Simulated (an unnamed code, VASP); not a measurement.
**Te2Mo: VASP beside the unnamed code**

```
CELL_PARAMETERS angstrom
3.46655 0.00000 0.00000
-1.73327 3.00212 0.00000
0.00000 0.00000 17.51981
ATOMIC_POSITIONS crystal
Te 0.33333 0.66667 0.89753
Te 0.33333 0.66667 0.10247
Mo 0.00000 0.00000 0.00285
```

Alike in both runs: task single point; functional LDA; k mesh 12 × 12 × 2; occupations gaussian, width 0.05 eV; no spin polarisation.

|  | VASP | unnamed code |
| --- | --- | --- |
| version | VASP 6.6.1 | unnamed code |
| potentials or method | VASP PAW LDA potentials, release 64 (Te, Mo_sv) | scalar-relativistic, plane waves, PAW |
| plane-wave cutoff (eV) | 520 | 420 |
| valence electrons in the cell | 26 | 46 |

The unnamed code gave:

```
gap on the k mesh at the Fermi level (eV) : 1.24
least direct gap on the mesh (eV)         : 1.24
rms of the force components (eV/Å)        : 0.470
```

Q: Which values does VASP return?

A: gap on the k mesh at the Fermi level (eV): 1.24; least direct gap on the mesh (eV): 1.24; rms of the force components (eV/Å): 0.477.

LDA's correlation is that of Perdew and Zunger in VASP and of Perdew and Wang (1992) in the unnamed code. Atom by atom the forces differ by 0.028 eV/Å (rms over components). VASP's potentials hold 26 valence electrons a cell and the unnamed code's 46, so a difference there can come from the potentials and not from the codes.

Neither program's run includes spin-orbit coupling.

Cost of the runs:

- unnamed code: 39 s of wall time on 1 thread of an AMD EPYC (Zen 3), started by `dft run input.yaml --threads 1 --pin off --max-ram 2560MiB --backend cpu --events-out ev --progress --plain --runs-dir out`.

Each time is that of a single run on a shared host, so it is rough. A time includes anything else that the run computed. The unnamed code was a development build. These times show the scale of the cost.
